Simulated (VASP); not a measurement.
# Ge (Fd-3m) in VASP: a series of runs

Ge is run at these levels: LDA, r2SCAN; tasks: single point, relaxation of cell and atoms.

All numbers are computed with VASP 6.6.1; they aren't measurements. Logs are shortened: lines on timing, memory, paths and dates and some standing lists are left out, and cuts for length are marked.

## (1) The cell of the first run

Symmetry: Fd-3m, No. 227, cubic system. The conventional cell has a = 5.595 Å, b = 5.595 Å, c = 5.595 Å, α = 90.00°, β = 90.00°, γ = 90.00°. Ge (site symmetry -43m) has 4 Ge at 2.42 Å within 3.2 Å.

## (2) Single point, LDA

INCAR reads:

```
SYSTEM = Ge
ALGO = Normal
EDIFF = 1E-6
ENCUT = 500
GGA = CA
GGA_COMPAT = .FALSE.
ISIF = 2
ISMEAR = 0
LASPH = .TRUE.
LCHARG = .TRUE.
LELF = .TRUE.
LREAL = .FALSE.
LVHAR = .TRUE.
LWAVE = .FALSE.
NBANDS = 21
NELM = 120
PREC = Accurate
SIGMA = 0.01
```

KPOINTS reads:

```
k-points
0
G
  10 10 10
  0 0 0
```

POSCAR reads:

```
Ge
1.0
    0.0000000000      2.7976989166      2.7976989166
    2.7976989166      0.0000000000      2.7976989166
    2.7976989166      2.7976989166      0.0000000000
Ge
2
Direct
    0.0000000000      0.0000000000      0.0000000000
    0.2500000000      0.2500000000      0.2500000000
```

Potentials or basis: VASP PAW LDA potentials, release 64 (Ge_d).

Command:

```
$ cat potpaw_LDA.64/Ge_d/POTCAR > POTCAR
$ mpirun -np 1 vasp_std > vasp.out
```

OUTCAR:

```text
SYSTEM = Ge
   EDIFF = 1E-6
   ENCUT = 500
   GGA = CA
   ISIF = 2
   ISMEAR = 0
   LASPH = .TRUE.
   LREAL = .FALSE.
   NELM = 120
   PREC = Accurate

 ion  position               nearest neighbor table
   1  0.000  0.000  0.000-   2 2.42   2 2.42   2 2.42   2 2.42
   2  0.250  0.250  0.250-   1 2.42   1 2.42   1 2.42   1 2.42

  LATTYP: Found a face centered cubic cell.
 ALAT       =     5.5953978332

  Lattice vectors:

 A1 = (   0.0000000000,   2.7976989166,   2.7976989166)
 A2 = (   2.7976989166,   0.0000000000,   2.7976989166)
 A3 = (   2.7976989166,   2.7976989166,   0.0000000000)

Analysis of symmetry for initial positions (statically):
=====================================================================
 Subroutine PRICEL returns:
 Original cell was already a primitive cell.

 Routine SETGRP: Setting up the symmetry group for a
 face centered cubic supercell.

 Subroutine GETGRP returns: Found 48 space group operations
 (whereof 24 operations were pure point group operations)
 out of a pool of 48 trial point group operations.

The static configuration has the point symmetry T_d .
 The point group associated with its full space group is O_h .

Analysis of symmetry for dynamics (positions and initial velocities):
=====================================================================
 Subroutine PRICEL returns:
 Original cell was already a primitive cell.

 Routine SETGRP: Setting up the symmetry group for a
 face centered cubic supercell.

 Subroutine GETGRP returns: Found 48 space group operations
 (whereof 24 operations were pure point group operations)
 out of a pool of 48 trial point group operations.

The dynamic configuration has the point symmetry T_d .
 The point group associated with its full space group is O_h .

 Subroutine INISYM returns: Found 48 space group operations
 (whereof 24 operations are pure point group operations),
 and found     1 'primitive' translations

----------------------------------------------------------------------------------------

                                     Primitive cell

  volume of cell :      43.7958

  direct lattice vectors                    reciprocal lattice vectors
     0.000000000  2.797698917  2.797698917    -0.178718302  0.178718302  0.178718302
     2.797698917  0.000000000  2.797698917     0.178718302 -0.178718302  0.178718302
     2.797698917  2.797698917  0.000000000     0.178718302  0.178718302 -0.178718302

  length of vectors
     3.956543751  3.956543751  3.956543751     0.309549179  0.309549179  0.309549179

  position of ions in fractional coordinates (direct lattice)
     0.000000000  0.000000000  0.000000000
     0.250000000  0.250000000  0.250000000

  ion indices of the primitive-cell ions
   primitive index   ion index
                 1           1
                 2           2

----------------------------------------------------------------------------------------

 KPOINTS: k-points

Automatic generation of k-mesh.
 Grid dimensions read from file:
 generate k-points for:   10   10   10

 Generating k-lattice:

  Cartesian coordinates                     Fractional coordinates (reciprocal lattice)
    -0.017871830  0.017871830  0.017871830     0.100000000  0.000000000  0.000000000
     0.017871830 -0.017871830  0.017871830     0.000000000  0.100000000  0.000000000
     0.017871830  0.017871830 -0.017871830     0.000000000  0.000000000  0.100000000

  Length of vectors
     0.030954918  0.030954918  0.030954918

  Shift w.r.t. Gamma in fractional coordinates (k-lattice)
     0.000000000  0.000000000  0.000000000

 Subroutine IBZKPT returns following result:
 ===========================================

 Found     47 irreducible k-points:

 Following reciprocal coordinates:
            Coordinates               Weight
  0.000000  0.000000  0.000000      1.000000
  0.100000  0.000000  0.000000      8.000000
  0.200000  0.000000  0.000000      8.000000
  0.300000  0.000000  0.000000      8.000000
  0.400000  0.000000  0.000000      8.000000
  0.500000  0.000000  0.000000      4.000000
[... 16 lines left out ...]
  0.300000  0.300000  0.000000      6.000000
  0.400000  0.300000  0.000000     24.000000
 [... further k-points ...]
   k-points           NKPTS =     47   k-points in BZ     NKDIM =     47   number of bands    NBANDS=     21
   number of dos      NEDOS =    301   number of ions     NIONS =      2
   total plane-waves  NPLWV =  27000
   dimension x,y,z NGX =    30 NGY =   30 NGZ =   30
   dimension x,y,z NGXF=    60 NGYF=   60 NGZF=   60
   ions per type =               2
   NGX,Y,Z   is equivalent  to a cutoff of  12.61, 12.61, 12.61 a.u.
   NGXF,Y,Z  is equivalent  to a cutoff of  25.21, 25.21, 25.21 a.u.
 SYSTEM =  Ge
   PREC   = accura    normal or accurate (medium, high low for compatibility)
   ISTART =      0    job   : 0-new  1-cont  2-samecut
   ICHARG =      2    charge: 1-file 2-atom 10-const
   ISPIN  =      1    spin polarized calculation?
   LNONCOLLINEAR =      F non collinear calculations
   LSORBIT =      F    spin-orbit coupling
   LASPH  =      T    aspherical Exc in radial PAW
   ENCUT  =  500.0 eV  36.75 Ry    6.06 a.u.   7.21  7.21  7.21*2*pi/ulx,y,z
   NELM   =    120;   NELMIN=  2; NELMDL= -5     # of ELM steps
   EDIFF  = 0.1E-05   stopping-criterion for ELM
   LREAL  =      F    real-space projection
   EDIFFG = 0.1E-04   stopping-criterion for IOM
   NSW    =      0    number of steps for IOM
   IBRION =     -1    ionic relax: 0-MD 1-quasi-New 2-CG
   NFREE  =      0    steps in history (QN), initial steepest desc. (CG)
   ISIF   =      2    stress and relaxation
   ISYM   =      2    0-nonsym 1-usesym 2-fastsym
   POTIM  = 0.5000    time-step for ionic-motion
   TEBEG  =    0.0;   TEEND  =   0.0 temperature during run
   PSTRESS=    0.0 pullay stress
   NELECT =      28.0000    total number of electrons
   NUPDOWN=      -1.0000    fix difference up-down
   EMIN   =  10.00;   EMAX   =-10.00  energy-range for DOS
   EFERMI =   0.00;   METHOD = LEGACY
   ISMEAR =     0;   SIGMA  =   0.01  broadening in eV -4-tet -1-fermi 0-gaus
   EFERMI_NEDOS =   21; number of points for ismear=-14 and -15
   IALGO  =     38    algorithm
   IMIX   =      4    mixing-type and parameters
     AMIX     =   0.40;   BMIX     =  1.00
     AMIX_MAG =   1.60;   BMIX_MAG =  1.00
  volume/ion in A,a.u.               =      21.90       147.77
  Fermi-wavevector in a.u.,A,eV,Ry     =   1.410316  2.665111 27.061881  1.988992
  Thomas-Fermi vector in A             =   2.532283
   LORBIT       =      0    0 simple, 1 ext, 2 COOP (PROOUT), +10 PAW based schemes
   GGA     = CA    functional components
   LHFCALC =     F    Hartree Fock is set to
   AEXX    =    0.0000 exact exchange contribution
   IVDW    =     0    specifies the selected vdW correction
   LEPSILON=     F    determine dielectric tensor
   LRPA    =     F    only Hartree local field effects (RPA)
 non-spin polarized calculation
 Gauss-broadening in eV      SIGMA  =   0.01
  energy-cutoff  :      500.00
  volume of cell :       43.80
 maximum number of plane-waves:      1139
 NGX is ok and might be reduce to    30

 number of electron      28.0000028 magnetization

 Free energy of the ion-electron system (eV)
  ---------------------------------------------------
  ext. energy  EPLUGINS =         0.00000000
  ---------------------------------------------------
  free energy    TOTEN  =       -10.38579380 eV

  energy without entropy =      -10.38579380  energy(sigma->0) =      -10.38579380

 E-fermi :   5.1565     XC(G=0): -10.4459

 val. band max:        5.0542042370   @ k =   0.0000   0.0000   0.0000
 cond. band min:       5.2164370754   @ k =   0.0000   0.0000   0.0000
 fundamental gap:      0.1622328384
 Fermi energy:         5.1564928160

 k-point     1 :       0.0000    0.0000    0.0000
  band No.  band energies     occupation
      1     -19.9363      2.00000
      2     -19.9363      2.00000
      3     -19.9363      2.00000
      4     -19.8969      2.00000
      5     -19.8969      2.00000
      6     -19.6676      2.00000
[... 13 lines left out ...]
     20      14.6957      0.00000
     21      14.6957      0.00000

 k-point     2 :       0.1000    0.0000    0.0000
  band No.  band energies     occupation
      1     -19.9426      2.00000
      2     -19.9426      2.00000
      3     -19.9346      2.00000
      4     -19.8882      2.00000
      5     -19.8882      2.00000
      6     -19.6767      2.00000
[... 13 lines left out ...]
     20      13.9045      0.00000
     21      13.9045      0.00000

 k-point     3 :       0.2000    0.0000    0.0000
  band No.  band energies     occupation
      1     -19.9523      2.00000
      2     -19.9523      2.00000
      3     -19.9298      2.00000
      4     -19.8727      2.00000
      5     -19.8727      2.00000
      6     -19.6894      2.00000
[... 13 lines left out ...]
     20      13.3739      0.00000
     21      13.3739      0.00000

 k-point     4 :       0.3000    0.0000    0.0000
  band No.  band energies     occupation
      1     -19.9589      2.00000
      2     -19.9589      2.00000
      3     -19.9240      2.00000
      4     -19.8600      2.00000
      5     -19.8600      2.00000
      6     -19.6986      2.00000
[... 13 lines left out ...]
     20      13.7665      0.00000
     21      13.7665      0.00000

 k-point     5 :       0.4000    0.0000    0.0000
  band No.  band energies     occupation
      1     -19.9620      2.00000
      2     -19.9620      2.00000
      3     -19.9192      2.00000
      4     -19.8532      2.00000
      5     -19.8532      2.00000
      6     -19.7028      2.00000
[... 13 lines left out ...]
     20      15.0408      0.00000
     21      15.0408      0.00000
[... 382 lines left out ...]
     20      14.4434      0.00000
     21      16.5099      0.00000

 k-point    22 :      -0.2000    0.2000    0.0000
  band No.  band energies     occupation
      1     -19.9686      2.00000
      2     -19.9679      2.00000
      3     -19.9069      2.00000
      4     -19.8615      2.00000
      5     -19.8358      2.00000
      6     -19.7260      2.00000
[... 13 lines left out ...]
     20      14.9317      0.00000
     21      15.5907      0.00000

 k-point    23 :       0.3000    0.3000    0.0000
  band No.  band energies     occupation
      1     -19.9615      2.00000
      2     -19.9615      2.00000
      3     -19.9376      2.00000
      4     -19.8443      2.00000
      5     -19.7987      2.00000
      6     -19.7874      2.00000
[... 13 lines left out ...]
     20      16.2568      0.00000
     21      16.2993      0.00000

 k-point    24 :       0.4000    0.3000    0.0000
  band No.  band energies     occupation
      1     -19.9728      2.00000
      2     -19.9665      2.00000
      3     -19.9195      2.00000
      4     -19.8277      2.00000
      5     -19.8066      2.00000
      6     -19.7800      2.00000
[... 13 lines left out ...]
     20      16.7824      0.00000
     21      17.0099      0.00000

 [... further k-points ...]

------------------------ aborting loop because EDIFF is reached ----------------------------------------

  FORCE on cell =-STRESS in cart. coord.  units (eV):
  Direction    XX          YY          ZZ          XY          YZ          ZX
  --------------------------------------------------------------------------------------
  -------------------------------------------------------------------------------------
  Total        0.3199914      0.3199914      0.3199914     -0.0000000     -0.0000000     -0.0000000
  in kB       11.7061994     11.7061994     11.7061994     -0.0000000     -0.0000000     -0.0000000
  external PRESSURE =      11.7061994 kB  Pullay stress =       0.0000000 kB

 VOLUME and BASIS-vectors are now :
 -----------------------------------------------------------------------------
  energy-cutoff  :      500.00
  volume of cell :       43.80
      direct lattice vectors                 reciprocal lattice vectors
     0.000000000  2.797698917  2.797698917    -0.178718302  0.178718302  0.178718302
     2.797698917  0.000000000  2.797698917     0.178718302 -0.178718302  0.178718302
     2.797698917  2.797698917  0.000000000     0.178718302  0.178718302 -0.178718302

 POSITION                                       TOTAL-FORCE (eV/Angst)
 -----------------------------------------------------------------------------------
      0.00000      0.00000      0.00000         0.000000      0.000000      0.000000
      1.39885      1.39885      1.39885        -0.000000     -0.000000     -0.000000
 -----------------------------------------------------------------------------------
    total drift:                                0.000000     -0.000000      0.000000

  FREE ENERGIE OF THE ION-ELECTRON SYSTEM (eV)
  ---------------------------------------------------
  free  energy   TOTEN  =       -10.3857937995 eV

  energy  without entropy=      -10.3857937995  energy(sigma->0) =      -10.38579380
```

Wall time 51 s (1 thread of Intel Xeon 8481C, shared host); peak memory 0.16 GiB.

What came out:

* Free energy: -10.3858 eV
* Pressure: 1.2 GPa
* Band gap on the k mesh: 0.16 eV

Levels at points of the mesh, in eV from the valence-band top:
| k point | band 12 | band 13 | band 14 | band 15 | band 16 | band 17 |
| --- | --- | --- | --- | --- | --- | --- |
| (0.00, 0.00, 0.00) | 0.00 | 0.00 | 0.00 | 0.16 | 2.54 | 2.54 |
| (0.50, 0.00, 0.00) | -7.79 | -1.46 | -1.46 | 0.17 | 3.74 | 3.74 |
| (0.50, 0.50, 0.00) | -9.05 | -3.19 | -3.19 | 0.62 | 0.62 | 9.69 |

A k mesh can miss the band edges.

(Continued in part 2 of 2.)
